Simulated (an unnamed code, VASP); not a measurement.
Mg5CdS6: VASP beside the unnamed code

```
Mg Cd S
1.0
     3.74407    0.00000    0.00000
     0.00000    3.74407    0.00000
     0.00000    0.00000   15.80996
Mg Cd S
5 1 6
Direct
  0.00000 0.00000 0.66337
  0.50000 0.50000 0.50000
  0.00000 0.00000 0.33663
  0.50000 0.50000 0.17069
  0.50000 0.50000 0.82931
  0.00000 0.00000 0.00000
  0.00000 0.00000 0.50000
  0.50000 0.50000 0.33567
  0.00000 0.00000 0.17257
  0.50000 0.50000 0.00000
  0.00000 0.00000 0.82743
  0.50000 0.50000 0.66433
```

Alike in both runs: functional PBE; k mesh 4 × 4 × 1; occupations gaussian, width 0.1 eV; no spin polarisation.

The unnamed code relaxed the structure, and its values are those at the end. VASP's run is a single point on that final structure, the one shown.

```csv
,VASP,unnamed code
version,VASP 6.6.1,unnamed code
potentials or method,"VASP PAW PBE potentials, release 64 (Mg, Cd, S)","scalar-relativistic, plane waves, PAW"
plane-wave cutoff (eV),520,420
valence electrons in the cell,58,106
```

The unnamed code gave:

- gap on the k mesh at the Fermi level (eV): 1.20
- least direct gap on the mesh (eV): 1.94
- pressure (GPa): 0.0
- rms of the force components (eV/Å): 0.009

Problem. Estimate VASP's values.

Solution. gap on the k mesh at the Fermi level (eV): 1.19; least direct gap on the mesh (eV): 1.93; pressure (GPa): -0.1; rms of the force components (eV/Å): 0.013.

VASP's potentials hold 58 valence electrons a cell and the unnamed code's 106, so a difference there can come from the potentials and not from the codes.

Time and hardware:

|  | VASP | unnamed code |
| --- | --- | --- |
| wall time | not given | 37 s |
| run on | 1 core | 1 thread |
| processor | Intel Xeon Platinum 8488C (Sapphire Rapids) | Intel Xeon Platinum 8488C (Sapphire Rapids) |
| launch command | `mpirun -np 1 vasp_std > vasp.out` | `dft run input.yaml --threads 1 --pin off --max-ram 2560MiB --backend cpu --events-out ev --progress --plain --runs-dir out` |

Each run was timed once on a shared host, so it is rough. The unnamed code's time covers its whole relaxation, of 5 steps. The unnamed code was a development build.
